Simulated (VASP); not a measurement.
Wanted: the native input for a VASP 6.6.1 run.

```yaml
Task: single point
Functional: PBE
Potentials_or_basis: VASP PAW PBE potentials, release 64 (Cs_sv, N)
Cutoff: 600 eV
k_mesh: 3 × 3 × 3
Occupations: gaussian, width 0.15 eV
Spin: no spin polarisation
Dipole_correction: no
Further_INCAR_settings: ALGO = Normal; EDIFF = 1e-06; NBANDS = 24
```

The structure of Cs3N lies in POSCAR:

```
Cs3N
1.0
    6.2224279221     -0.0000000028      0.0000000000
   -3.1112139586      5.3887806552      0.0000000000
    0.0000000000      0.0000000000      5.5503136953
Cs N
3 1
Direct
    0.3333333333      0.6666666667      0.5000000000
    0.6666666667      0.3333333333      0.5000000000
    0.0000000000      0.0000000000      0.0000000000
    0.0000000000      0.0000000000      0.5000000000
```

The cell was generated, and may not be a known phase.

The input as run:

INCAR

```
SYSTEM = Cs3N
ALGO = Normal
EDIFF = 1E-6
ENCUT = 600
GGA = PE
GGA_COMPAT = .FALSE.
ISIF = 2
ISMEAR = 0
LASPH = .TRUE.
LCHARG = .TRUE.
LELF = .TRUE.
LREAL = .FALSE.
LVHAR = .TRUE.
LWAVE = .FALSE.
NBANDS = 24
NELM = 120
PREC = Accurate
SIGMA = 0.15
```

KPOINTS

```
k-points
0
G
  3 3 3
  0 0 0
```

Potentials or basis: VASP PAW PBE potentials, release 64 (Cs_sv, N).

Launch:

```console
$ cat potpaw_PBE.64/Cs_sv/POTCAR potpaw_PBE.64/N/POTCAR > POTCAR
$ mpirun -np 1 vasp_std > vasp.out
```

It gave:

The pressure is 0.2 GPa and the band gap on the k mesh is zero (bands 16 and 17 overlap by 0.55 eV).

Caveat: the k points lie up to 0.39 Å⁻¹ apart, too coarse for converged energies and pressures of a metal; spin-orbit coupling is left out, which moves the levels of the heavy elements.

Wall time 74 s on 1 thread of Intel Xeon 8259CL, on a shared host, peak memory 0.34 GiB.
